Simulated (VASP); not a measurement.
# GePt (P4/mmm) in VASP: a series of runs

Runs on GePt. Level: PBE. Tasks: single point, relaxation of cell and atoms.

Everything below comes from runs of VASP 6.6.1. Logs are shortened: lines on timing, memory, paths and dates and some standing lists are left out, and cuts for length are marked.

### Step 1. The cell of the first run

It takes space group P4/mmm (No. 123, tetragonal). The conventional cell has a = 3.203 Å, b = 3.203 Å, c = 3.161 Å, α = 90.00°, β = 90.00°, γ = 90.00°. Within 3.6 Å of Ge (site symmetry 4/mmm) lie 8 Pt at 2.76 Å and 6 Ge at 3.16 to 3.20 Å. Within 3.6 Å of Pt (site symmetry 4/mmm) lie 8 Ge at 2.76 Å and 6 Pt at 3.16 to 3.20 Å.

### Step 2. Single point, PBE

The input, INCAR:

```
SYSTEM = GePt
ALGO = Normal
EDIFF = 1E-6
ENCUT = 500
GGA = PE
GGA_COMPAT = .FALSE.
ISIF = 2
ISMEAR = 0
LASPH = .TRUE.
LCHARG = .FALSE.
LREAL = .FALSE.
LWAVE = .FALSE.
NBANDS = 19
NELM = 120
PREC = Accurate
SIGMA = 0.1
```

The input, KPOINTS:

```
k-points
0
G
  8 8 6
  0 0 0
```

The input, POSCAR:

```
GePt
1.0
    3.2033367523      0.0000000000      0.0000000000
    0.0000000000      3.2033367523      0.0000000000
    0.0000000000      0.0000000000      3.1605743337
Ge Pt
1 1
Direct
    0.0000000000      0.0000000000      0.0000000000
    0.5000000000      0.5000000000      0.5000000000
```

Potentials or basis: VASP PAW PBE potentials, release 64 (Ge_d, Pt).

Run with:

```console
> cat potpaw_PBE.64/Ge_d/POTCAR potpaw_PBE.64/Pt/POTCAR > POTCAR
> mpirun -np 1 vasp_std > vasp.out
```

OUTCAR:

```text
SYSTEM = GePt
   EDIFF = 1E-6
   ENCUT = 500
   GGA = PE
   ISIF = 2
   ISMEAR = 0
   LASPH = .TRUE.
   LREAL = .FALSE.
   NELM = 120
   PREC = Accurate

 ion  position               nearest neighbor table
   1  0.000  0.000  0.000-   2 2.76   2 2.76   2 2.76   2 2.76   2 2.76   2 2.76   2 2.76   2 2.76

   2  0.500  0.500  0.500-   1 2.76   1 2.76   1 2.76   1 2.76   1 2.76   1 2.76   1 2.76   1 2.76

  LATTYP: Found a simple tetragonal cell.
 ALAT       =     3.2033367523
 C/A-ratio  =     0.9866506640

  Lattice vectors:

 A1 = (   3.2033367523,   0.0000000000,   0.0000000000)
 A2 = (   0.0000000000,   3.2033367523,   0.0000000000)
 A3 = (   0.0000000000,   0.0000000000,   3.1605743337)

Analysis of symmetry for initial positions (statically):
=====================================================================
 Subroutine PRICEL returns:
 Original cell was already a primitive cell.

 Routine SETGRP: Setting up the symmetry group for a
 simple tetragonal supercell.

 Subroutine GETGRP returns: Found 16 space group operations
 (whereof 16 operations were pure point group operations)
 out of a pool of 16 trial point group operations.

The static configuration has the point symmetry D_4h.

Analysis of symmetry for dynamics (positions and initial velocities):
=====================================================================
 Subroutine PRICEL returns:
 Original cell was already a primitive cell.

 Routine SETGRP: Setting up the symmetry group for a
 simple tetragonal supercell.

 Subroutine GETGRP returns: Found 16 space group operations
 (whereof 16 operations were pure point group operations)
 out of a pool of 16 trial point group operations.

The dynamic configuration has the point symmetry D_4h.

 Subroutine INISYM returns: Found 16 space group operations
 (whereof 16 operations are pure point group operations),
 and found     1 'primitive' translations

----------------------------------------------------------------------------------------

                                     Primitive cell

  volume of cell :      32.4318

  direct lattice vectors                    reciprocal lattice vectors
     3.203336752  0.000000000  0.000000000     0.312174485  0.000000000  0.000000000
     0.000000000  3.203336752  0.000000000     0.000000000  0.312174485  0.000000000
     0.000000000  0.000000000  3.160574334     0.000000000  0.000000000  0.316398190

  length of vectors
     3.203336752  3.203336752  3.160574334     0.312174485  0.312174485  0.316398190

  position of ions in fractional coordinates (direct lattice)
     0.000000000  0.000000000  0.000000000
     0.500000000  0.500000000  0.500000000

  ion indices of the primitive-cell ions
   primitive index   ion index
                 1           1
                 2           2

----------------------------------------------------------------------------------------

 KPOINTS: k-points

Automatic generation of k-mesh.
 Grid dimensions read from file:
 generate k-points for:    8    8    6

 Generating k-lattice:

  Cartesian coordinates                     Fractional coordinates (reciprocal lattice)
     0.039021811  0.000000000  0.000000000     0.125000000  0.000000000  0.000000000
     0.000000000  0.039021811  0.000000000     0.000000000  0.125000000  0.000000000
     0.000000000  0.000000000  0.052733032     0.000000000  0.000000000  0.166666667

  Length of vectors
     0.039021811  0.039021811  0.052733032

  Shift w.r.t. Gamma in fractional coordinates (k-lattice)
     0.000000000  0.000000000  0.000000000

 Subroutine IBZKPT returns following result:
 ===========================================

 Found     60 irreducible k-points:

 Following reciprocal coordinates:
            Coordinates               Weight
  0.000000  0.000000  0.000000      1.000000
  0.125000  0.000000  0.000000      4.000000
  0.250000  0.000000  0.000000      4.000000
  0.375000  0.000000  0.000000      4.000000
  0.500000  0.000000  0.000000      2.000000
  0.125000  0.125000  0.000000      4.000000
[... 16 lines left out ...]
  0.375000  0.125000  0.166667     16.000000
  0.500000  0.125000  0.166667      8.000000
 [... further k-points ...]
   k-points           NKPTS =     60   k-points in BZ     NKDIM =     60   number of bands    NBANDS=     19
   number of dos      NEDOS =    301   number of ions     NIONS =      2
   total plane-waves  NPLWV =  13824
   dimension x,y,z NGX =    24 NGY =   24 NGZ =   24
   dimension x,y,z NGXF=    48 NGYF=   48 NGZF=   48
   ions per type =               1   1
   NGX,Y,Z   is equivalent  to a cutoff of  12.46, 12.46, 12.62 a.u.
   NGXF,Y,Z  is equivalent  to a cutoff of  24.91, 24.91, 25.25 a.u.
 SYSTEM =  GePt
   PREC   = accura    normal or accurate (medium, high low for compatibility)
   ISTART =      0    job   : 0-new  1-cont  2-samecut
   ICHARG =      2    charge: 1-file 2-atom 10-const
   ISPIN  =      1    spin polarized calculation?
   LNONCOLLINEAR =      F non collinear calculations
   LSORBIT =      F    spin-orbit coupling
   LASPH  =      T    aspherical Exc in radial PAW
   ENCUT  =  500.0 eV  36.75 Ry    6.06 a.u.   5.84  5.84  5.76*2*pi/ulx,y,z
   NELM   =    120;   NELMIN=  2; NELMDL= -5     # of ELM steps
   EDIFF  = 0.1E-05   stopping-criterion for ELM
   LREAL  =      F    real-space projection
   EDIFFG = 0.1E-04   stopping-criterion for IOM
   NSW    =      0    number of steps for IOM
   IBRION =     -1    ionic relax: 0-MD 1-quasi-New 2-CG
   NFREE  =      0    steps in history (QN), initial steepest desc. (CG)
   ISIF   =      2    stress and relaxation
   ISYM   =      2    0-nonsym 1-usesym 2-fastsym
   POTIM  = 0.5000    time-step for ionic-motion
   TEBEG  =    0.0;   TEEND  =   0.0 temperature during run
   PSTRESS=    0.0 pullay stress
   NELECT =      24.0000    total number of electrons
   NUPDOWN=      -1.0000    fix difference up-down
   EMIN   =  10.00;   EMAX   =-10.00  energy-range for DOS
   EFERMI =   0.00;   METHOD = LEGACY
   ISMEAR =     0;   SIGMA  =   0.10  broadening in eV -4-tet -1-fermi 0-gaus
   EFERMI_NEDOS =   21; number of points for ismear=-14 and -15
   IALGO  =     38    algorithm
   IMIX   =      4    mixing-type and parameters
     AMIX     =   0.40;   BMIX     =  1.00
     AMIX_MAG =   1.60;   BMIX_MAG =  1.00
  volume/ion in A,a.u.               =      16.22       109.43
  Fermi-wavevector in a.u.,A,eV,Ry     =   1.480772  2.798253 29.833298  2.192686
  Thomas-Fermi vector in A             =   2.594765
   LORBIT       =      0    0 simple, 1 ext, 2 COOP (PROOUT), +10 PAW based schemes
   GGA     = PE    functional components
   LHFCALC =     F    Hartree Fock is set to
   AEXX    =    0.0000 exact exchange contribution
   IVDW    =     0    specifies the selected vdW correction
   LEPSILON=     F    determine dielectric tensor
   LRPA    =     F    only Hartree local field effects (RPA)
 non-spin polarized calculation
 Gauss-broadening in eV      SIGMA  =   0.10
  energy-cutoff  :      500.00
  volume of cell :       32.43
 maximum number of plane-waves:       844
 NGX is ok and might be reduce to    24
   NGX = 11   NGY = 11   NGZ = 11

 number of electron      23.9999994 magnetization

 Free energy of the ion-electron system (eV)
  ---------------------------------------------------
  ext. energy  EPLUGINS =         0.00000000
  ---------------------------------------------------
  free energy    TOTEN  =       -10.85442148 eV

  energy without entropy =      -10.85132951  energy(sigma->0) =      -10.85287549

 E-fermi :   9.4197     XC(G=0): -12.5554

 val. band max:        9.4133125589   @ k =   0.5000   0.0000   0.5000
 cond. band min:       9.4455143578   @ k =   0.3750   0.1250   0.5000
 fundamental gap:      0.0322017988
 Fermi energy:         9.4197182924

 k-point     1 :       0.0000    0.0000    0.0000
  band No.  band energies     occupation
      1     -15.5027      2.00000
      2     -15.4962      2.00000
      3     -15.4506      2.00000
      4     -15.4506      2.00000
      5     -15.4499      2.00000
      6      -3.2959      2.00000
[... 11 lines left out ...]
     18      26.4454      0.00000
     19      26.4733      0.00000

 k-point     2 :       0.1250    0.0000    0.0000
  band No.  band energies     occupation
      1     -15.5012      2.00000
      2     -15.4896      2.00000
      3     -15.4525      2.00000
      4     -15.4518      2.00000
      5     -15.4502      2.00000
      6      -3.0482      2.00000
[... 11 lines left out ...]
     18      25.3940      0.00000
     19      25.7309      0.00000

 k-point     3 :       0.2500    0.0000    0.0000
  band No.  band energies     occupation
      1     -15.4992      2.00000
      2     -15.4722      2.00000
      3     -15.4569      2.00000
      4     -15.4563      2.00000
      5     -15.4491      2.00000
      6      -2.3241      2.00000
[... 11 lines left out ...]
     18      22.6927      0.00000
     19      23.0016      0.00000

 k-point     4 :       0.3750    0.0000    0.0000
  band No.  band energies     occupation
      1     -15.4976      2.00000
      2     -15.4614      2.00000
      3     -15.4608      2.00000
      4     -15.4545      2.00000
      5     -15.4480      2.00000
      6      -1.2048      2.00000
[... 11 lines left out ...]
     18      20.3882      0.00000
     19      20.4836      0.00000

 k-point     5 :       0.5000    0.0000    0.0000
  band No.  band energies     occupation
      1     -15.4969      2.00000
      2     -15.4633      2.00000
      3     -15.4626      2.00000
      4     -15.4476      2.00000
      5     -15.4470      2.00000
      6      -0.2664      2.00000
[... 11 lines left out ...]
     18      19.0592      0.00000
     19      19.1141      0.00000
[... 334 lines left out ...]
      2     -15.4837      2.00000
      3     -15.4568      2.00000
      4     -15.4566      2.00000
      5     -15.4533      2.00000
      6      -2.3771      2.00000
[... 11 lines left out ...]
     18      21.9069      0.00000
     19      23.3233      0.00000

 k-point    22 :       0.2500    0.1250    0.1667
  band No.  band energies     occupation
      1     -15.4828      2.00000
      2     -15.4659      2.00000
      3     -15.4624      2.00000
      4     -15.4591      2.00000
      5     -15.4560      2.00000
      6      -1.7123      2.00000
[... 11 lines left out ...]
     18      22.1120      0.00000
     19      22.6244      0.00000

 k-point    23 :       0.3750    0.1250    0.1667
  band No.  band energies     occupation
      1     -15.4816      2.00000
      2     -15.4686      2.00000
      3     -15.4641      2.00000
      4     -15.4557      2.00000
      5     -15.4481      2.00000
      6      -0.7320      2.00000
[... 11 lines left out ...]
     18      21.2402      0.00000
     19      23.8243      0.00000

 k-point    24 :       0.5000    0.1250    0.1667
  band No.  band energies     occupation
      1     -15.4811      2.00000
      2     -15.4712      2.00000
      3     -15.4661      2.00000
      4     -15.4556      2.00000
      5     -15.4407      2.00000
      6      -0.0286      2.00000
[... 11 lines left out ...]
     18      20.9238      0.00000
     19      24.4349      0.00000

 [... further k-points ...]
[... 5 lines left out ...]
  --------------------------------------------------------------------------------------
  -------------------------------------------------------------------------------------
  Total       -0.0191073     -0.0191073      0.0061236      0.0000000      0.0000000     -0.0000000
  in kB       -0.9439255     -0.9439255      0.3025138      0.0000000      0.0000000     -0.0000000
  external PRESSURE =      -0.5284457 kB  Pullay stress =       0.0000000 kB

 VOLUME and BASIS-vectors are now :
 -----------------------------------------------------------------------------
  energy-cutoff  :      500.00
  volume of cell :       32.43
      direct lattice vectors                 reciprocal lattice vectors
     3.203336752  0.000000000  0.000000000     0.312174485  0.000000000  0.000000000
     0.000000000  3.203336752  0.000000000     0.000000000  0.312174485  0.000000000
     0.000000000  0.000000000  3.160574334     0.000000000  0.000000000  0.316398190

 POSITION                                       TOTAL-FORCE (eV/Angst)
 -----------------------------------------------------------------------------------
      0.00000      0.00000      0.00000         0.000000      0.000000      0.000000
      1.60167      1.60167      1.58029         0.000000      0.000000      0.000000
 -----------------------------------------------------------------------------------
    total drift:                                0.000000      0.000000     -0.000000

  FREE ENERGIE OF THE ION-ELECTRON SYSTEM (eV)
  ---------------------------------------------------
  free  energy   TOTEN  =       -10.8544214751 eV

  energy  without entropy=      -10.8513295110  energy(sigma->0) =      -10.85287549
```

It took 15 s on 1 thread of Intel Xeon 6975P-C, shared host; peak memory 0.16 GiB.

Results:

```yaml
Free_energy: -10.8544 eV
Pressure: -0.1 GPa
Band_gap_on_the_k_mesh: zero (band 12 reaches 11.99 eV, above the bottom of band 13 at 8.41 eV)
```

Stress tensor (GPa, compression positive):
```
-0.09  0.00  0.00
 0.00 -0.09  0.00
 0.00  0.00  0.03
```

Levels at points of the mesh, in eV from the Fermi level:
```tsv
k point	band 9	band 10	band 11	band 12	band 13	band 14	band 15	band 16
(0.00, 0.00, 0.00)	-2.21	-2.16	-2.16	1.77	1.77	2.11	4.44	9.99
(0.50, 0.00, 0.00)	-3.79	-3.66	-2.06	-0.95	6.62	6.78	7.51	8.05
(0.50, 0.50, 0.00)	-3.93	-2.97	-2.97	-1.20	0.03	1.00	5.19	11.32
(0.00, 0.00, 0.50)	-3.79	-3.79	-2.10	-0.78	6.66	6.66	7.55	7.86
(0.50, 0.00, 0.50)	-3.84	-3.08	-3.03	-1.15	-0.01	1.17	4.96	11.07
(0.50, 0.50, 0.50)	-5.38	-1.13	-1.07	2.57	2.57	2.57	4.02	4.18
```

Caveat: spin-orbit coupling is left out, which moves the levels of the heavy elements.

(Part 1 of 2 ends here.)
